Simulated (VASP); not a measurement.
# EuSb (P-6m2) in VASP: settings compared

EuSb is run at these levels: PBE, LDA; tasks: relaxation of cell and atoms, single point.

Everything below comes from runs of VASP 6.6.1. Logs are shortened: lines on timing, memory, paths and dates and some standing lists are left out, and cuts for length are marked.

## (1) The cell of the first run

Symmetry: P-6m2, No. 187, hexagonal system. Conventional cell: a = 4.216 Å, b = 4.216 Å, c = 4.406 Å, α = 90.00°, β = 90.00°, γ = 120.00°. Eu (site symmetry -6m2) has 6 Sb at 3.28 Å and 8 Eu at 4.22 to 4.41 Å within 4.5 Å. Within 4.5 Å of Sb (site symmetry -6m2) lie 6 Eu at 3.28 Å and 8 Sb at 4.22 to 4.41 Å.

## (2) Relaxation of cell and atoms, PBE, collinear spin, ferromagnetic start

INCAR

```
PREC = Accurate
ENCUT = 600
EDIFF = 1E-7
ISMEAR = 0
SIGMA = 0.05
LREAL = False
LASPH = True
NELM = 150
ALGO = Normal
ISIF = 3
LWAVE = False
LCHARG = False
ISPIN = 2
MAGMOM = 7.36 0
LORBIT = 11
LMAXMIX = 6
GGA = PE
IBRION = 2
NSW = 50
EDIFFG = -0.01
```

KPOINTS

```
Automatic mesh
0
Gamma
  10 10 8
```

POSCAR

```
EuSb
1.0
    4.2160831551      0.0000000000      0.0000000000
   -2.1080415775      3.6512351168      0.0000000000
    0.0000000000      0.0000000000      4.4062680008
Eu Sb
1 1
Direct
    0.0000000000      0.0000000000      0.0000000000
    0.6666666667      0.3333333333      0.5000000000
```

Potentials or basis: VASP PAW PBE potentials, release 64 (Eu, Sb).

Started as:

```bash
> cat potpaw_PBE.64/Eu/POTCAR potpaw_PBE.64/Sb/POTCAR > POTCAR
> mpirun -np 1 vasp_std > vasp.out
```

OUTCAR:

```text
PREC = Accurate
   ENCUT = 600
   EDIFF = 1E-7
   ISMEAR = 0
   LREAL = False
   LASPH = True
   NELM = 150
   ISIF = 3
   ISPIN = 2
   LORBIT = 11
   GGA = PE
   IBRION = 2
   NSW = 50
   EDIFFG = -0.01

 ion  position               nearest neighbor table
   1  0.000  0.000  0.000-   2 3.28   2 3.28   2 3.28   2 3.28   2 3.28   2 3.28
   2  0.667  0.333  0.500-   1 3.28   1 3.28   1 3.28   1 3.28   1 3.28   1 3.28

  LATTYP: Found a hexagonal cell.
 ALAT       =     4.2160831551
 C/A-ratio  =     1.0451093678

  Lattice vectors:

 A1 = (   4.2160831551,   0.0000000000,   0.0000000000)
 A2 = (  -2.1080415775,   3.6512351168,   0.0000000000)
 A3 = (   0.0000000000,   0.0000000000,   4.4062680008)

Analysis of symmetry for initial positions (statically):
=====================================================================
 Subroutine PRICEL returns:
 Original cell was already a primitive cell.

 Routine SETGRP: Setting up the symmetry group for a
 hexagonal supercell.

 Subroutine GETGRP returns: Found 12 space group operations
 (whereof 12 operations were pure point group operations)
 out of a pool of 24 trial point group operations.

The static configuration has the point symmetry D_3h.

Analysis of symmetry for dynamics (positions and initial velocities):
=====================================================================
 Subroutine PRICEL returns:
 Original cell was already a primitive cell.

 Routine SETGRP: Setting up the symmetry group for a
 hexagonal supercell.

 Subroutine GETGRP returns: Found 12 space group operations
 (whereof 12 operations were pure point group operations)
 out of a pool of 24 trial point group operations.

The dynamic configuration has the point symmetry D_3h.

Analysis of structural, dynamic, and magnetic symmetry:
=====================================================================
 Subroutine PRICEL returns:
 Original cell was already a primitive cell.

 Routine SETGRP: Setting up the symmetry group for a
 hexagonal supercell.

 Subroutine GETGRP returns: Found 12 space group operations
 (whereof 12 operations were pure point group operations)
 out of a pool of 24 trial point group operations.

The overall configuration has the point symmetry D_3h.

 Subroutine INISYM returns: Found 12 space group operations
[... 171 lines left out ...]
      2.10804      1.21708      2.20313         0.000000      0.000000      0.000000
 -----------------------------------------------------------------------------------
    total drift:                               -0.000000      0.000000     -0.000000

  FREE ENERGIE OF THE ION-ELECTRON SYSTEM (eV)
  ---------------------------------------------------
  free  energy   TOTEN  =       -17.1180451226 eV

  energy  without entropy=      -17.1150557888  energy(sigma->0) =      -17.11655046

--------------------------------------- Ionic step        2  -------------------------------------------

 number of electron      21.9999998 magnetization       6.6966244

 Free energy of the ion-electron system (eV)
  ---------------------------------------------------
  ext. energy  EPLUGINS =         0.00000000
  ---------------------------------------------------
  free energy    TOTEN  =       -17.11810902 eV

  energy without entropy =      -17.11509350  energy(sigma->0) =      -17.11660126

 E-fermi :   3.9248     XC(G=0):  -9.3402

 val. band max:        3.9230801555   @ k =   0.3000   0.0000   0.0000
 cond. band min:       3.9287094713   @ k =   0.3000   0.1000   0.2500
 fundamental gap:      0.0056293158
 Fermi energy:         3.9248125174

 spin component 1

 k-point     1 :       0.0000    0.0000    0.0000
  band No.  band energies     occupation
      1     -37.3410      1.00000
      2     -16.0259      1.00000
      3     -16.0259      1.00000
      4     -15.9968      1.00000
      5      -5.3187      1.00000
      6       3.2517      1.00000
[... 517 lines left out ...]
     18       7.7623      0.00000
     19       8.3469      0.00000

 [... further k-points ...]

 spin component 2

 k-point     1 :       0.0000    0.0000    0.0000
  band No.  band energies     occupation
      1     -34.3088      1.00000
      2     -13.8362      1.00000
      3     -13.8269      1.00000
      4     -13.8269      1.00000
      5      -5.3189      1.00000
      6       3.9030      0.73154
[... 517 lines left out ...]
     18       8.8416      0.00000
     19       9.3625      0.00000

 [... further k-points ...]

------------------------ aborting loop because EDIFF is reached ----------------------------------------

  FORCE on cell =-STRESS in cart. coord.  units (eV):
  Direction    XX          YY          ZZ          XY          YZ          ZX
  --------------------------------------------------------------------------------------
  -------------------------------------------------------------------------------------
  Total        0.0096469      0.0096469      0.0108148      0.0000000      0.0000000      0.0000000
  in kB        0.2285894      0.2285894      0.2562652      0.0000000      0.0000000      0.0000000
  external PRESSURE =       0.2378147 kB  Pullay stress =       0.0000000 kB

 VOLUME and BASIS-vectors are now :
 -----------------------------------------------------------------------------
  energy-cutoff  :      600.00
  volume of cell :       67.61
      direct lattice vectors                 reciprocal lattice vectors
     4.212766233 -0.000000000  0.000000000     0.237373722  0.137047782  0.000000000
    -2.106383116  3.648362578 -0.000000000     0.000000000  0.274095564  0.000000000
     0.000000000  0.000000000  4.399217454     0.000000000  0.000000000  0.227313155

 POSITION                                       TOTAL-FORCE (eV/Angst)
 -----------------------------------------------------------------------------------
      2.10638      3.64836     -0.00000         0.000000      0.000000      0.000000
      2.10638      1.21612      2.19961        -0.000000     -0.000000      0.000000
 -----------------------------------------------------------------------------------
    total drift:                               -0.000000      0.000000     -0.000000

  FREE ENERGIE OF THE ION-ELECTRON SYSTEM (eV)
  ---------------------------------------------------
  free  energy   TOTEN  =       -17.1181090178 eV

  energy  without entropy=      -17.1150934968  energy(sigma->0) =      -17.11660126

 reached required accuracy - stopping structural energy minimisation

 total charge

# of ion       s       p       d       f       tot
--------------------------------------------------
    1        2.044   5.738   0.346   6.572  14.699
    2        1.145   1.324   0.010   0.000   2.479
--------------------------------------------------
tot          3.188   7.062   0.357   6.572  17.178

 magnetization (x)

# of ion       s       p       d       f       tot
--------------------------------------------------
    1       -0.010  -0.112   0.063   6.545   6.485
    2       -0.007  -0.059   0.002   0.000  -0.064
--------------------------------------------------
tot         -0.017  -0.172   0.065   6.545   6.421
```

CONTCAR:

```text
EuSb
   1.00000000000000
     4.2127662328271054   -0.0000000000000454    0.0000000000000000
    -2.1063831163636317    3.6483625778492810   -0.0000000000000000
     0.0000000000000000    0.0000000000000000    4.3992174542025815
  Eu              Sb
     1     1
Direct
     1.0000000000000000    1.0000000000000000    0.0000000000000000
     0.6666666667000030    0.3333333332999970    0.5000000000000000

  0.00000000E+00  0.00000000E+00  0.00000000E+00
  0.00000000E+00  0.00000000E+00  0.00000000E+00
```

It took 18 min on 1 thread of Intel Xeon 8259CL, shared host; peak memory 0.4 GiB.

What came out:

* Free energy: -17.1181 eV
* Relaxed volume: 33.81 Å³/atom
* Relaxed cell: a = 4.213 Å, b = 4.213 Å, c = 4.399 Å, α = 90.00°, β = 90.00°, γ = 120.00°
* Space group after relaxing (to 0.1 Å): P-6m2 (No. 187)
* Energy gained by relaxing: 0.0 meV/atom
* Ionic steps: 2
* Pressure after relaxing: 0.0 GPa
* Net moment: 6.70 μB per cell
* Site moments: Eu +6.49; Sb -0.06 μB
* Valence electrons inside the program's atomic spheres: Eu 14.70; Sb 2.48

Final structure:
```xyz
2
Lattice="4.2128 0.0000 0.0000 -2.1064 3.6484 0.0000 0.0000 0.0000 4.3992" Properties=species:S:1:pos:R:3 pbc="T T T"
Eu    2.1064    3.6484    0.0000
Sb    2.1064    1.2161    2.1996
```

Caveat: spin-orbit coupling is left out, which moves the levels of the heavy elements; a cell with one magnetic atom can't hold antiferromagnetic order, which such compounds often take; semilocal functionals describe open f shells poorly, which spoils levels, moments and volumes.

## (3) Single point, PBE, collinear spin, antiferromagnetic start (35.22 Å³/atom)

INCAR

```
SYSTEM = EuSb
PREC = Accurate
ENCUT = 520
EDIFF = 1E-6
ISMEAR = 0
SIGMA = 0.05
LREAL = .False.
LASPH = .True.
NELM = 150
ALGO = Normal
ISIF = 2
LWAVE = .False.
LCHARG = .False.
ISPIN = 2
MAGMOM = 7.42 -7.42 0 0
LORBIT = 11
LMAXMIX = 6
GGA = PE
NBANDS = 34
```

KPOINTS

```
Automatic mesh
0
Gamma
  10 10 4
  0 0 0
```

POSCAR

```
EuSb
1.0
    4.2908328617      0.0000000000      0.0000000000
   -2.1454164308      3.7159702616      0.0000000000
    0.0000000000      0.0000000000      8.8358587036
Eu Sb
2 2
Direct
    1.0000000000      1.0000000000      0.0000000000
    1.0000000000      1.0000000000      0.5000000000
    0.6666666667      0.3333333333      0.2500000000
    0.6666666667      0.3333333333      0.7500000000
```

Potentials or basis: VASP PAW PBE potentials, release 64 (Eu, Sb).

Started as:

```bash
> cat potpaw_PBE.64/Eu/POTCAR potpaw_PBE.64/Sb/POTCAR > POTCAR
> mpirun -np 1 vasp_std > vasp.out
```

OUTCAR:

```text
SYSTEM = EuSb
   PREC = Accurate
   ENCUT = 520
   EDIFF = 1E-6
   ISMEAR = 0
   LREAL = .False.
   LASPH = .True.
   NELM = 150
   ISIF = 2
   ISPIN = 2
   LORBIT = 11
   GGA = PE

 ion  position               nearest neighbor table
   1  0.000  0.000  0.000-   3 3.32   4 3.32   3 3.32   4 3.32   3 3.32   4 3.32
   2  0.000  0.000  0.500-   3 3.32   4 3.32   3 3.32   4 3.32   3 3.32   4 3.32
[... 2041 lines left out ...]
  volume of cell :      140.88
      direct lattice vectors                 reciprocal lattice vectors
     4.290832862  0.000000000  0.000000000     0.233054988  0.134554360  0.000000000
    -2.145416431  3.715970262  0.000000000     0.000000000  0.269108720  0.000000000
     0.000000000  0.000000000  8.835858704     0.000000000  0.000000000  0.113175191

 POSITION                                       TOTAL-FORCE (eV/Angst)
 -----------------------------------------------------------------------------------
      0.00000      0.00000      0.00000        -0.000000     -0.000000      0.000000
      0.00000      0.00000      4.41793         0.000000     -0.000000      0.000000
      2.14542      1.23866      2.20896         0.000000      0.000000      0.000000
      2.14542      1.23866      6.62689         0.000000      0.000000      0.000000
 -----------------------------------------------------------------------------------
    total drift:                               -0.000000      0.000000     -0.000000

  FREE ENERGIE OF THE ION-ELECTRON SYSTEM (eV)
  ---------------------------------------------------
  free  energy   TOTEN  =       -34.2391407818 eV

  energy  without entropy=      -34.2298564069  energy(sigma->0) =      -34.23449859

 total charge

# of ion       s       p       d       f       tot
--------------------------------------------------
    1        2.042   5.736   0.331   6.575  14.685
    2        2.042   5.736   0.331   6.575  14.685
    3        1.146   1.310   0.009   0.000   2.465
    4        1.146   1.310   0.009   0.000   2.465
--------------------------------------------------
tot          6.376  14.093   0.681  13.150  34.300

 magnetization (x)

# of ion       s       p       d       f       tot
--------------------------------------------------
    1       -0.009  -0.108   0.086   6.553   6.522
    2        0.009   0.108  -0.086  -6.553  -6.522
    3        0.000   0.000   0.000   0.000   0.000
    4        0.000   0.000   0.000   0.000   0.000
--------------------------------------------------
tot          0.000   0.000   0.000   0.000   0.000
```

OSZICAR:

```text
N       E                     dE             d eps       ncg     rms          rms(c)
DAV:   1     0.376811910105E+03    0.37681E+03   -0.14792E+04  7344   0.469E+03
DAV:   2     0.866510421407E+02   -0.29016E+03   -0.24936E+03  8238   0.480E+02
[... 14 lines left out ...]
DAV:  17    -0.342390861950E+02    0.85729E-04   -0.60166E-04 11184   0.695E-01    0.272E-01
DAV:  18    -0.342391167524E+02   -0.30557E-04   -0.40190E-04 11120   0.221E-01    0.103E-01
DAV:  19    -0.342391344316E+02   -0.17679E-04   -0.14669E-04 10720   0.464E-02    0.104E-01
DAV:  20    -0.342391390006E+02   -0.45690E-05   -0.27510E-05 10440   0.425E-02    0.835E-02
DAV:  21    -0.342391404456E+02   -0.14450E-05   -0.78623E-06  9016   0.292E-02    0.350E-02
DAV:  22    -0.342391407818E+02   -0.33616E-06   -0.26176E-06  5800   0.483E-02
   1 F= -.34239141E+02 E0= -.34234499E+02  d E =-.928437E-02  mag=     0.0000
```

Run time: 14 min. Hardware: 1 thread of Intel Xeon 8481C, shared host; peak memory 0.53 GiB.

Results:

```yaml
Free_energy: -34.2391 eV
Pressure: -1.4 GPa
Band_gap_on_the_k_mesh: zero (filled and empty bands overlap)
Net_moment: 0.00 μB per cell
Site_moments: Eu +6.52, -6.52; Sb +0.00 μB
Valence_electrons_inside_the_program's_atomic_spheres: Eu 14.69; Sb 2.46
```

Caveat: the antiferromagnetic order is the one typed at the start, and another may lie lower; spin-orbit coupling is left out, which moves the levels of the heavy elements; semilocal functionals describe open f shells poorly, which spoils levels, moments and volumes. The state reached can hang on the start; a lower one may exist.

## (4) Single point, LDA, collinear spin, antiferromagnetic start

INCAR

```
  PREC = Accurate
  ENCUT = 520
  EDIFF = 1E-6
  ISMEAR = 0
  SIGMA = 0.05
  LREAL = F
  LASPH = T
  NELM = 150
  ALGO = Normal
  ISIF = 2
  LWAVE = F
  LCHARG = T
  ISPIN = 2
  MAGMOM = 7.41 -7.41 0 0
  LORBIT = 11
  LMAXMIX = 6
  GGA = CA
  LELF = T
  LVHAR = T
  NBANDS = 34
```

KPOINTS

```
Automatic mesh
0
Gamma
  10 10 4
```

POSCAR

```
EuSb
1.0
    4.2140753261      0.0000000000      0.0000000000
   -2.1070376630      3.6494962859      0.0000000000
    0.0000000000      0.0000000000      8.8083391999
Eu Sb
2 2
Direct
    1.0000000000      1.0000000000      0.0000000000
    1.0000000000      1.0000000000      0.5000000000
    0.6666666667      0.3333333333      0.2500000000
    0.6666666667      0.3333333333      0.7500000000
```

Started as:

```bash
> cat potpaw_PBE.64/Eu/POTCAR potpaw_PBE.64/Sb/POTCAR > POTCAR
> mpirun -np 1 vasp_std > vasp.out
```

Run time: 18 min. Hardware: 1 thread of AMD EPYC (Zen 3), shared host; peak memory 0.41 GiB.

It converged, with:

| Property | Result |
| --- | --- |
| Free energy | -35.5564 eV |
| Pressure | -3.7 GPa |
| Band gap on the k mesh | zero (filled and empty bands overlap) |
| Net moment | 0.00 μB per cell |
| Site moments | Eu +6.53, -6.53; Sb +0.00 μB |
| Valence electrons inside the program's atomic spheres | Eu 14.64; Sb 2.49 |

Stress tensor (GPa, compression positive):
```
-3.32  0.00  0.00
 0.00 -3.32  0.00
 0.00  0.00 -4.49
```

Levels at points of the mesh, in eV from the Fermi level:
Spin up:
| k point | band 20 | band 21 | band 22 | band 23 | band 24 | band 25 |
| --- | --- | --- | --- | --- | --- | --- |
| (0.00, 0.00, 0.00) | 0.22 | 0.22 | 0.25 | 0.78 | 0.78 | 2.40 |
| (0.50, 0.00, 0.00) | -0.27 | -0.25 | -0.19 | 0.52 | 0.68 | 1.25 |
| (0.00, 0.00, 0.50) | 0.38 | 0.38 | 0.60 | 0.60 | 1.97 | 2.62 |
| (0.50, 0.00, 0.50) | -0.27 | -0.24 | -0.17 | 0.14 | 1.03 | 1.44 |
Spin down:
| k point | band 18 | band 19 | band 20 | band 21 | band 22 | band 23 | band 24 | band 25 | band 26 | band 27 |
| --- | --- | --- | --- | --- | --- | --- | --- | --- | --- | --- |
| (0.00, 0.00, 0.00) | -0.23 | 0.20 | 0.22 | 0.22 | 0.25 | 0.78 | 0.78 | 2.40 | 2.40 | 3.10 |
| (0.50, 0.00, 0.00) | -0.32 | -0.29 | -0.27 | -0.25 | -0.19 | 0.52 | 0.68 | 1.25 | 3.54 | 3.60 |
| (0.00, 0.00, 0.50) | -0.32 | -0.23 | 0.38 | 0.38 | 0.60 | 0.60 | 1.97 | 2.62 | 2.79 | 2.79 |
| (0.50, 0.00, 0.50) | -0.32 | -0.31 | -0.27 | -0.24 | -0.17 | 0.14 | 1.03 | 1.44 | 2.92 | 3.30 |

Caveat: the cell stands under tension; the antiferromagnetic order is the one typed at the start, and another may lie lower; the PAW data sets were made with another functional, which shifts forces and pressure a little; spin-orbit coupling is left out, which moves the levels of the heavy elements; semilocal functionals describe open f shells poorly, which spoils levels, moments and volumes.

## (5) Overview

```tsv
task	level	spin	cell	k mesh	cutoff (eV)	gap on the mesh (eV)	pressure (GPa)	moment (μB)
relaxation of cell and atoms	PBE	collinear, ferromagnetic start	relaxed from a = 4.216, b = 4.216, c = 4.406 Å, angles 90.0, 90.0, 120.0°, 2 atoms, atomic positions A	10 × 10 × 8	600	none	0.0	6.70
single point	PBE	collinear, antiferromagnetic start	a = 4.291, b = 4.291, c = 8.836 Å, angles 90.0, 90.0, 120.0°, 4 atoms, atomic positions B	10 × 10 × 4	520	none	-1.4	0.00
single point	LDA	collinear, antiferromagnetic start	a = 4.214, b = 4.214, c = 8.808 Å, angles 90.0, 90.0, 120.0°, 4 atoms, atomic positions B	10 × 10 × 4	520	none	-3.7	0.00
```

Alike in all rows: potentials or basis VASP PAW PBE potentials, release 64 (Eu, Sb); smearing gaussian 0.05 eV.

Caveats: spin-orbit coupling is left out, which moves the levels of the heavy elements; semilocal functionals describe open f shells poorly, which spoils levels, moments and volumes; the antiferromagnetic order is the one typed at the start, and another may lie lower (at least some runs); a cell with one magnetic atom can't hold antiferromagnetic order, which such compounds often take (at least some runs); the cell stands under tension (at least some runs); the PAW data sets were made with another functional, which shifts forces and pressure a little (at least some runs).

Absolute energies hang on the potentials; compare differences alone.

The gap in the log of VASP goes by the Fermi energy; the results here count the filled bands.